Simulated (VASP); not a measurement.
A run of VASP 6.6.1 is set up as follows.

The input INCAR:

```
  PREC = Accurate
  ENCUT = 500
  EDIFF = 1E-6
  ISMEAR = 0
  SIGMA = 0.1
  LREAL = False
  LASPH = True
  NELM = 120
  ALGO = Normal
  ISIF = 2
  LWAVE = False
  LCHARG = True
  GGA = PE
  LELF = True
  LVHAR = True
  NBANDS = 16
  GGA_COMPAT = False
```

The input KPOINTS:

```
Automatic mesh
0
Gamma
  6 6 6
```

Contents of POSCAR:

```
CdS
1.0
    0.0000000000      2.9429534600      2.9429534600
    2.9429534600      0.0000000000      2.9429534600
    2.9429534600      2.9429534600      0.0000000000
Cd S
1 1
Direct
    0.0000000000      0.0000000000      0.0000000000
    0.7500000000      0.7500000000      0.7500000000
```

Potentials or basis: VASP PAW PBE potentials, release 64 (Cd, S).

Command:

```sh
$ cat potpaw_PBE.64/Cd/POTCAR potpaw_PBE.64/S/POTCAR > POTCAR
$ mpirun -np 1 vasp_std > vasp.out
```

Q: Predict the pressure.

A: 1.5 GPa.

Q: What does it give for the band gap on the k mesh?

A: 1.09 eV.

The PBE single point behind this (2 atoms in its input) needed 21 s on one MPI rank of Intel Xeon 8481C. The host was shared with other jobs.
